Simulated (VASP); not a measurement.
# CoSi (P2_13) in VASP: notebook

Runs on CoSi. Level: PBEsol. Tasks: single point, relaxation of the atoms.

Program: VASP 6.6.1. These are calculated values, not measurements. Logs are shortened: lines on timing, memory, paths and dates and some standing lists are left out, and cuts for length are marked.

### 1 The cell of the first run

The structure is cubic, space group P2_13 (No. 198). Conventional cell: a = 4.386 Å, b = 4.386 Å, c = 4.386 Å, α = 90.00°, β = 90.00°, γ = 90.00°. Co (site symmetry 3) has 7 Si at 2.30 to 2.40 Å and 6 Co at 2.70 Å within 3.0 Å. Within 3.0 Å of Si (site symmetry 3) lie 7 Co at 2.30 to 2.40 Å and 6 Si at 2.71 Å.

### 2 Single point, PBEsol

File INCAR:

```
SYSTEM = CoSi
PREC = Accurate
ENCUT = 520
EDIFF = 1E-7
ISMEAR = 0
SIGMA = 0.1
LREAL = .False.
LASPH = .True.
NELM = 80
ALGO = Normal
ISIF = 2
LWAVE = .False.
LCHARG = .False.
GGA = PS
NBANDS = 36
```

File KPOINTS:

```
Automatic mesh
0
Gamma
  8 8 8
  0 0 0
```

File POSCAR:

```
CoSi
1.0
    4.3858255304      0.0000000000      0.0000000000
    0.0000000000      4.3858255304      0.0000000000
    0.0000000000      0.0000000000      4.3858255304
Co Si
4 4
Direct
    0.8543553236      0.8543553236      0.1456446764
    0.1456446764      0.3543553236      0.3543553236
    0.6456446764      0.1456446764      0.6456446764
    0.3543553236      0.6456446764      0.8543553236
    0.1566711518      0.1566711518      0.8433288482
    0.8433288482      0.6566711518      0.6566711518
    0.3433288482      0.8433288482      0.3433288482
    0.6566711518      0.3433288482      0.1566711518
```

Potentials or basis: VASP PAW PBE potentials, release 64 (Co, Si).

Command:

```sh
$ cat potpaw_PBE.64/Co/POTCAR potpaw_PBE.64/Si/POTCAR > POTCAR
$ mpirun -np 1 vasp_std > vasp.out
```

OUTCAR:

```text
SYSTEM = CoSi
   PREC = Accurate
   ENCUT = 520
   EDIFF = 1E-7
   ISMEAR = 0
   LREAL = .False.
   LASPH = .True.
   NELM = 80
   ISIF = 2
   GGA = PS

 ion  position               nearest neighbor table
   1  0.854  0.854  0.146-   5 2.30   6 2.31   7 2.31   8 2.31   6 2.40   8 2.40   7 2.40   2 2.70
                             3 2.70   2 2.70   3 2.70   4 2.70   4 2.70
   2  0.146  0.354  0.354-   6 2.30   5 2.31   7 2.31   8 2.31   8 2.40   5 2.40   7 2.40   1 2.70
                             4 2.70   3 2.70   1 2.70   4 2.70   3 2.70
   3  0.646  0.146  0.646-   7 2.30   6 2.31   5 2.31   8 2.31   6 2.40   8 2.40   5 2.40   2 2.70
                             4 2.70   1 2.70   1 2.70   4 2.70   2 2.70
   4  0.354  0.646  0.854-   8 2.30   6 2.31   7 2.31   5 2.31   5 2.40   7 2.40   6 2.40   1 2.70
                             2 2.70   2 2.70   3 2.70   1 2.70   3 2.70
   5  0.157  0.157  0.843-   1 2.30   2 2.31   3 2.31   4 2.31   2 2.40   4 2.40   3 2.40   8 2.71
                             7 2.71   6 2.71   6 2.71   7 2.71   8 2.71
   6  0.843  0.657  0.657-   2 2.30   1 2.31   3 2.31   4 2.31   4 2.40   1 2.40   3 2.40   8 2.71
                             5 2.71   8 2.71   7 2.71   5 2.71   7 2.71
   7  0.343  0.843  0.343-   3 2.30   2 2.31   1 2.31   4 2.31   2 2.40   4 2.40   1 2.40   5 2.71
                             6 2.71   8 2.71   5 2.71   8 2.71   6 2.71
   8  0.657  0.343  0.157-   4 2.30   2 2.31   3 2.31   1 2.31   1 2.40   3 2.40   2 2.40   7 2.71
                             5 2.71   6 2.71   7 2.71   6 2.71   5 2.71

  LATTYP: Found a simple cubic cell.
 ALAT       =     4.3858255304

  Lattice vectors:

 A1 = (   4.3858255304,   0.0000000000,   0.0000000000)
 A2 = (   0.0000000000,   4.3858255304,   0.0000000000)
 A3 = (   0.0000000000,   0.0000000000,   4.3858255304)

Analysis of symmetry for initial positions (statically):
=====================================================================
 Subroutine PRICEL returns:
 Original cell was already a primitive cell.

 Routine SETGRP: Setting up the symmetry group for a
 simple cubic supercell.

 Subroutine GETGRP returns: Found 12 space group operations
 (whereof  3 operations were pure point group operations)
 out of a pool of 48 trial point group operations.

The static configuration has the point symmetry C_3 .
 The point group associated with its full space group is T   .

Analysis of symmetry for dynamics (positions and initial velocities):
=====================================================================
 Subroutine PRICEL returns:
 Original cell was already a primitive cell.

 Routine SETGRP: Setting up the symmetry group for a
 simple cubic supercell.

 Subroutine GETGRP returns: Found 12 space group operations
 (whereof  3 operations were pure point group operations)
 out of a pool of 48 trial point group operations.

The dynamic configuration has the point symmetry C_3 .
 The point group associated with its full space group is T   .

 Subroutine INISYM returns: Found 12 space group operations
 (whereof  3 operations are pure point group operations),
 and found     1 'primitive' translations

----------------------------------------------------------------------------------------

                                     Primitive cell

  volume of cell :      84.3634

  direct lattice vectors                    reciprocal lattice vectors
     4.385825530  0.000000000  0.000000000     0.228007246  0.000000000  0.000000000
     0.000000000  4.385825530  0.000000000     0.000000000  0.228007246  0.000000000
     0.000000000  0.000000000  4.385825530     0.000000000  0.000000000  0.228007246

  length of vectors
     4.385825530  4.385825530  4.385825530     0.228007246  0.228007246  0.228007246

  position of ions in fractional coordinates (direct lattice)
     0.854355324  0.854355324  0.145644676
     0.145644676  0.354355324  0.354355324
     0.645644676  0.145644676  0.645644676
     0.354355324  0.645644676  0.854355324
     0.156671152  0.156671152  0.843328848
     0.843328848  0.656671152  0.656671152
     0.343328848  0.843328848  0.343328848
     0.656671152  0.343328848  0.156671152

  ion indices of the primitive-cell ions
   primitive index   ion index
                 1           1
                 2           2
                 3           3
                 4           4
                 5           5
                 6           6
                 7           7
                 8           8

----------------------------------------------------------------------------------------

 KPOINTS: Automatic mesh

Automatic generation of k-mesh.
 Grid dimensions read from file:
 generate k-points for:    8    8    8

 Generating k-lattice:

  Cartesian coordinates                     Fractional coordinates (reciprocal lattice)
     0.028500906  0.000000000  0.000000000     0.125000000  0.000000000  0.000000000
[... 36 lines left out ...]
   ISTART =      0    job   : 0-new  1-cont  2-samecut
   ICHARG =      2    charge: 1-file 2-atom 10-const
   ISPIN  =      1    spin polarized calculation?
   LNONCOLLINEAR =      F non collinear calculations
   LSORBIT =      F    spin-orbit coupling
   LASPH  =      T    aspherical Exc in radial PAW
   ENCUT  =  520.0 eV  38.22 Ry    6.18 a.u.   8.15  8.15  8.15*2*pi/ulx,y,z
   NELM   =     80;   NELMIN=  2; NELMDL= -5     # of ELM steps
   EDIFF  = 0.1E-06   stopping-criterion for ELM
   LREAL  =      F    real-space projection
   EDIFFG = 0.1E-05   stopping-criterion for IOM
   NSW    =      0    number of steps for IOM
   IBRION =     -1    ionic relax: 0-MD 1-quasi-New 2-CG
   NFREE  =      0    steps in history (QN), initial steepest desc. (CG)
   ISIF   =      2    stress and relaxation
   ISYM   =      2    0-nonsym 1-usesym 2-fastsym
   POTIM  = 0.5000    time-step for ionic-motion
   TEBEG  =    0.0;   TEEND  =   0.0 temperature during run
   PSTRESS=    0.0 pullay stress
   NELECT =      52.0000    total number of electrons
   NUPDOWN=      -1.0000    fix difference up-down
   EMIN   =  10.00;   EMAX   =-10.00  energy-range for DOS
   EFERMI =   0.00;   METHOD = LEGACY
   ISMEAR =     0;   SIGMA  =   0.10  broadening in eV -4-tet -1-fermi 0-gaus
   EFERMI_NEDOS =   21; number of points for ismear=-14 and -15
   IALGO  =     38    algorithm
   IMIX   =      4    mixing-type and parameters
     AMIX     =   0.40;   BMIX     =  1.00
     AMIX_MAG =   1.60;   BMIX_MAG =  1.00
  volume/ion in A,a.u.               =      10.55        71.16
  Fermi-wavevector in a.u.,A,eV,Ry     =   1.393236  2.632834 26.410347  1.941106
  Thomas-Fermi vector in A             =   2.516901
   LORBIT       =      0    0 simple, 1 ext, 2 COOP (PROOUT), +10 PAW based schemes
   GGA     = PS    functional components
   LHFCALC =     F    Hartree Fock is set to
   AEXX    =    0.0000 exact exchange contribution
   IVDW    =     0    specifies the selected vdW correction
   LEPSILON=     F    determine dielectric tensor
   LRPA    =     F    only Hartree local field effects (RPA)
 non-spin polarized calculation
 Gauss-broadening in eV      SIGMA  =   0.10
  energy-cutoff  :      520.00
  volume of cell :       84.36
 maximum number of plane-waves:      2301
 NGX is ok and might be reduce to    36

 number of electron      51.9999987 magnetization

 Free energy of the ion-electron system (eV)
  ---------------------------------------------------
  ext. energy  EPLUGINS =         0.00000000
  ---------------------------------------------------
  free energy    TOTEN  =       -59.82705227 eV

  energy without entropy =      -59.82070147  energy(sigma->0) =      -59.82387687

 E-fermi :  12.4849     XC(G=0): -13.1293

 val. band max:       12.4679951862   @ k =   0.5000   0.5000   0.3750
 cond. band min:      12.6127564212   @ k =   0.3750   0.3750   0.3750
 fundamental gap:      0.1447612350
 Fermi energy:        12.4849142433

 k-point     1 :       0.0000    0.0000    0.0000
  band No.  band energies     occupation
      1      -1.4551      2.00000
      2       4.1581      2.00000
      3       4.1581      2.00000
      4       4.1581      2.00000
      5       6.8348      2.00000
      6       6.8348      2.00000
[... 28 lines left out ...]
     35      16.1713      0.00000
     36      17.4109      0.00000
[... 866 lines left out ...]
      6       6.6992      2.00000
[... 28 lines left out ...]
     35      17.4179      0.00000
     36      18.3078      0.00000

 [... further k-points ...]

------------------------ aborting loop because EDIFF is reached ----------------------------------------

  FORCE on cell =-STRESS in cart. coord.  units (eV):
  Direction    XX          YY          ZZ          XY          YZ          ZX
  --------------------------------------------------------------------------------------
  -------------------------------------------------------------------------------------
  Total        0.0949884      0.0949884      0.0949884      0.0000000      0.0000000      0.0000000
  in kB        1.8039612      1.8039612      1.8039612      0.0000000      0.0000000      0.0000000
  external PRESSURE =       1.8039612 kB  Pullay stress =       0.0000000 kB

 VOLUME and BASIS-vectors are now :
 -----------------------------------------------------------------------------
  energy-cutoff  :      520.00
  volume of cell :       84.36
      direct lattice vectors                 reciprocal lattice vectors
     4.385825530  0.000000000  0.000000000     0.228007246  0.000000000  0.000000000
     0.000000000  4.385825530  0.000000000     0.000000000  0.228007246  0.000000000
     0.000000000  0.000000000  4.385825530     0.000000000  0.000000000  0.228007246

 POSITION                                       TOTAL-FORCE (eV/Angst)
 -----------------------------------------------------------------------------------
      3.74705      3.74705      0.63877        -0.004738     -0.004738      0.004738
      0.63877      1.55414      1.55414         0.004738     -0.004738     -0.004738
      2.83168      0.63877      2.83168         0.004738      0.004738      0.004738
      1.55414      2.83168      3.74705        -0.004738      0.004738     -0.004738
      0.68713      0.68713      3.69869         0.000469      0.000469     -0.000469
      3.69869      2.88005      2.88005        -0.000469      0.000469      0.000469
      1.50578      3.69869      1.50578        -0.000469     -0.000469     -0.000469
      2.88005      1.50578      0.68713         0.000469     -0.000469      0.000469
 -----------------------------------------------------------------------------------
    total drift:                                0.000000      0.000000      0.000000

  FREE ENERGIE OF THE ION-ELECTRON SYSTEM (eV)
  ---------------------------------------------------
  free  energy   TOTEN  =       -59.8270522669 eV

  energy  without entropy=      -59.8207014651  energy(sigma->0) =      -59.82387687
```

It took 2.2 min on 1 thread of Intel Xeon Platinum 8259CL at 2.50GHz (Skylake/Cascade Lake), shared host; peak memory 0.26 GiB.

What came out:

```yaml
Free_energy: -59.8271 eV
Pressure: 0.2 GPa
Largest_force: 0.008 eV/Å
Band_gap_on_the_k_mesh: zero (bands 26 and 27 overlap by 0.23 eV)
```

Forces in eV/Å, atoms in the order of the input:
```
Co  -0.005 -0.005  0.005
Co   0.005 -0.005 -0.005
Co   0.005  0.005  0.005
Co  -0.005  0.005 -0.005
Si   0.000  0.000  0.000
Si   0.000  0.000  0.000
Si   0.000  0.000  0.000
Si   0.000  0.000  0.000
```

Caveat: the PAW data sets were made with another functional, which shifts forces and pressure a little; the run has no spin polarisation. Spin polarisation is off, so any magnetic state and its effect on volume and gap are missing.

### 3 Single point, PBEsol

This run uses another cell than the first one: it holds 16 atoms, not 8.

File INCAR:

```
  ALGO = Normal
  EDIFF = 1E-6
  ENCUT = 520
  GGA = PS
  ISIF = 2
  ISMEAR = 0
  LASPH = T
  LCHARG = F
  LREAL = Auto
  LWAVE = F
  NBANDS = 66
  NELM = 100
  PREC = Accurate
  SIGMA = 0.15
```

File KPOINTS:

```
k-points
0
Gamma
  9 9 5
```

File POSCAR:

```
CoSi
1.0
    0.0000000000     -4.3858255181      0.0000000000
    0.0000000000      0.0000000000     -4.3858255181
    8.7716510362      0.0000000000      0.0000000000
Co Si
8 8
Direct
    0.8543553236      0.8543553236      0.0728223382
    0.8543553236      0.8543553236      0.5728223382
    0.1456446764      0.3543553236      0.1771776618
    0.1456446764      0.3543553236      0.6771776618
    0.6456446764      0.1456446764      0.3228223382
    0.6456446764      0.1456446764      0.8228223382
    0.3543553236      0.6456446764      0.4271776618
    0.3543553236      0.6456446764      0.9271776618
    0.1566711500      0.1566711500      0.4216644250
    0.1566711500      0.1566711500      0.9216644250
    0.8433288500      0.6566711500      0.3283355750
    0.8433288500      0.6566711500      0.8283355750
    0.3433288500      0.8433288500      0.1716644250
    0.3433288500      0.8433288500      0.6716644250
    0.6566711500      0.3433288500      0.0783355750
    0.6566711500      0.3433288500      0.5783355750
```

Potentials or basis: VASP PAW PBE potentials, release 64 (Co, Si).

Command:

```sh
$ cat potpaw_PBE.64/Co/POTCAR potpaw_PBE.64/Si/POTCAR > POTCAR
$ mpirun -np 1 vasp_std > vasp.out
```

Run time: 19 min. Hardware: 1 thread of Intel Xeon Platinum 8488C (Sapphire Rapids), shared host; peak memory 0.61 GiB.

It converged, with:

- Free energy: -119.6656 eV
- Pressure: 0.2 GPa
- Largest force: 0.006 eV/Å
- Band gap on the k mesh: zero (bands 52 and 53 overlap by 0.09 eV)

Forces in eV/Å, atoms in the order of the input:
```
Co   0.004  0.003  0.003
Co   0.004  0.003  0.003
Co  -0.004 -0.003  0.003
Co  -0.004 -0.003  0.003
Co   0.004 -0.003 -0.003
Co   0.004 -0.003 -0.003
Co  -0.004  0.003 -0.003
Co  -0.004  0.003 -0.003
Si  -0.001  0.000 -0.001
Si  -0.001  0.000 -0.001
Si   0.001  0.000 -0.001
Si   0.001  0.000 -0.001
Si  -0.001  0.000  0.001
Si  -0.001  0.000  0.001
Si   0.001  0.000  0.001
Si   0.001  0.000  0.001
```

Levels at points of the mesh, in eV from the Fermi level:
```
           k point  band 49  band 50  band 51  band 52  band 53  band 54  band 55  band 56
(0.00, 0.00, 0.00)    -0.54    -0.54    -0.04    -0.04    -0.04     1.01     1.01     1.57
```

Caveat: the PAW data sets were made with another functional, which shifts forces and pressure a little; the run has no spin polarisation. Spin polarisation is off, so any magnetic state and its effect on volume and gap are missing.

### 4 Relaxation of the atoms, PBEsol (9.28 Å³/atom)

This run uses another cell than the first one, of 9.28 Å³/atom.

File INCAR:

```
PREC     = Accurate       # precision mode
ENCUT    = 520            # plane-wave cutoff, eV
EDIFF    = 1E-6           # SCF threshold, eV
ISMEAR   = 0              # smearing method
SIGMA    = 0.1            # smearing width, eV
LREAL    = False          # projectors in reciprocal space
LASPH    = True           # aspherical terms in the spheres
NELM     = 80             # most SCF steps
ALGO     = Normal         # electronic algorithm
ISIF     = 2              # what is computed and relaxed
LWAVE    = False          # write WAVECAR
LCHARG   = False          # write CHGCAR
GGA      = PS             # functional
IBRION   = 2              # ionic algorithm
NSW      = 50             # ionic steps
EDIFFG   = -0.01          # ionic threshold
```

File KPOINTS:

```
Automatic mesh
0
Gamma
  8 8 8
```

File POSCAR:

```
CoSi
1.0
    4.2028662984      0.0000000000      0.0000000000
    0.0000000000      4.2028662984      0.0000000000
    0.0000000000      0.0000000000      4.2028662984
Co Si
4 4
Direct
    0.1478867652      0.1478867652      0.1478867652
    0.3521132348      0.8521132348      0.6478867652
    0.6478867652      0.3521132348      0.8521132348
    0.8521132348      0.6478867652      0.3521132348
    0.8442669631      0.8442669631      0.8442669631
    0.6557330369      0.1557330369      0.3442669631
    0.3442669631      0.6557330369      0.1557330369
    0.1557330369      0.3442669631      0.6557330369
```

Command:

```sh
$ cat potpaw_PBE.64/Co/POTCAR potpaw_PBE.64/Si/POTCAR > POTCAR
$ mpirun -np 1 vasp_std > vasp.out
```

Wall time 4.4 min (1 thread of Intel Xeon 8259CL, shared host); peak memory 0.23 GiB.

Results (log left out):

| Quantity | Value |
| --- | --- |
| Free energy | -58.6477 eV |
| Energy gained by relaxing | 0.1 meV/atom |
| Ionic steps | 3 |
| Pressure after relaxing | 41.8 GPa |
| Largest force after relaxing | 0.008 eV/Å |
| Band gap on the k mesh | zero (bands 26 and 27 overlap by 0.27 eV) |

Forces on the atoms (eV/Å):
```
Co   0.003  0.003  0.003
Co  -0.003 -0.003  0.003
Co   0.003 -0.003 -0.003
Co  -0.003  0.003 -0.003
Si  -0.005 -0.005 -0.005
Si   0.005  0.005 -0.005
Si  -0.005  0.005  0.005
Si   0.005 -0.005  0.005
```

Step by step:
```tsv
step	energy change (eV)	largest force (eV/Å)	pressure (GPa)
1	0.0000	0.0703	41.90
2	-0.0007	0.0138	41.84
3	-0.0008	0.0081	41.77
```

Final structure:
```cif
data_structure
_symmetry_space_group_name_H-M 'P 1'
_symmetry_Int_Tables_number 1
_cell_length_a 4.2029
_cell_length_b 4.2029
_cell_length_c 4.2029
_cell_angle_alpha 90.000
_cell_angle_beta 90.000
_cell_angle_gamma 90.000
_cell_volume 74.24
loop_
_atom_site_label
_atom_site_type_symbol
_atom_site_fract_x
_atom_site_fract_y
_atom_site_fract_z
_atom_site_occupancy
Co1 Co 0.14843 0.14843 0.14843 1
Co2 Co 0.35157 0.85157 0.64843 1
Co3 Co 0.64843 0.35157 0.85157 1
Co4 Co 0.85157 0.64843 0.35157 1
Si1 Si 0.84461 0.84461 0.84461 1
Si2 Si 0.65539 0.15539 0.34461 1
Si3 Si 0.34461 0.65539 0.15539 1
Si4 Si 0.15539 0.34461 0.65539 1
```

Levels at points of the mesh, in eV from the Fermi level:
| k point | band 23 | band 24 | band 25 | band 26 | band 27 | band 28 | band 29 | band 30 |
| --- | --- | --- | --- | --- | --- | --- | --- | --- |
| (0.00, 0.00, 0.00) | -0.99 | -0.99 | -0.01 | -0.01 | -0.01 | 3.27 | 3.27 | 3.27 |
| (0.50, 0.00, 0.00) | -0.80 | -0.80 | -0.62 | -0.62 | 1.21 | 1.21 | 2.07 | 2.07 |
| (0.50, 0.50, 0.00) | -1.25 | -1.25 | -0.06 | -0.06 | 0.78 | 0.78 | 2.66 | 2.66 |
| (0.50, 0.50, 0.50) | -1.57 | -1.57 | -0.28 | -0.28 | -0.28 | -0.28 | 6.50 | 6.50 |

Caveat: the PAW data sets were made with another functional, which shifts forces and pressure a little; the run has no spin polarisation. Spin polarisation is off, so any magnetic state and its effect on volume and gap are missing.

### 5 Overview

```tsv
task	cell	k mesh	smearing	gap on the mesh (eV)	pressure (GPa)	largest force (eV/Å)
single point	a = 4.386 Å, 8 atoms, atomic positions A	8 × 8 × 8	gaussian 0.1 eV	none	0.2	0.01
single point	a = 4.386, b = 4.386, c = 8.772 Å, 16 atoms, atomic positions B	9 × 9 × 5	gaussian 0.15 eV	none	0.2	0.01
relaxation of the atoms	atoms relaxed from a = 4.203 Å, 8 atoms, atomic positions C	8 × 8 × 8	gaussian 0.1 eV	none	41.8	0.01
```

Alike in all rows: level PBEsol; potentials or basis VASP PAW PBE potentials, release 64 (Co, Si); no spin polarisation; cutoff (eV) 520.

Caveats: the PAW data sets were made with another functional, which shifts forces and pressure a little; the run has no spin polarisation.

Absolute energies hang on the potentials; compare differences alone.

The gap in the log of VASP goes by the Fermi energy; the results here count the filled bands.